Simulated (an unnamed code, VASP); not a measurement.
# LiS4: VASP beside the unnamed code

```
CELL_PARAMETERS angstrom
4.96663 0.00000 0.00000
0.00000 4.96663 0.00000
0.00000 0.00000 4.00351
ATOMIC_POSITIONS crystal
Li 0.00000 0.00000 0.00000
S 0.27203 0.27203 0.50000
S 0.72797 0.72797 0.50000
S 0.72797 0.27203 0.50000
S 0.27203 0.72797 0.50000
```

Alike in both runs: functional PBE; k mesh 4 × 4 × 4; occupations gaussian, width 0.1 eV; no spin polarisation.

The unnamed code relaxed the structure, and its values are those at the end. VASP's run is a single point on that final structure, the one shown.

|  | VASP | unnamed code |
| --- | --- | --- |
| version | VASP 6.6.1 | unnamed code |
| potentials or method | VASP PAW PBE potentials, release 64 (Li_sv, S), cutoff 520 eV | scalar-relativistic, plane waves, PAW |
| valence electrons in the cell | 27 | 27 |

```tsv
	VASP	unnamed code	unnamed code less VASP
gap on the k mesh at the Fermi level (eV)	none	none	-
rms of the force components (eV/Å)	0.036	0.000	-0.0357
```

A gap of «none» marks a metal or a gap that the smearing closes.

The k mesh is coarse, so the values compare programs but aren't converged. Noted on VASP's run: the cutoff is short for stress, so the pressure is rough.

Time and hardware:

|  | VASP | unnamed code |
| --- | --- | --- |
| wall time | not given | 26 s |
| run on | 1 core | 1 thread |
| processor | Intel Xeon 6975P-C (Granite Rapids) | Arm Neoverse V2 |
| launch command | `mpirun -np 1 vasp_std > vasp.out` | `dft run input.yaml --threads 1 --pin off --max-ram 2048MiB --backend cpu --events-out ev --progress --plain --runs-dir out` |

Each run was timed once on a host shared with other jobs, which can slow it. The unnamed code's time covers its whole relaxation, of 11 steps. The unnamed code was a development build.
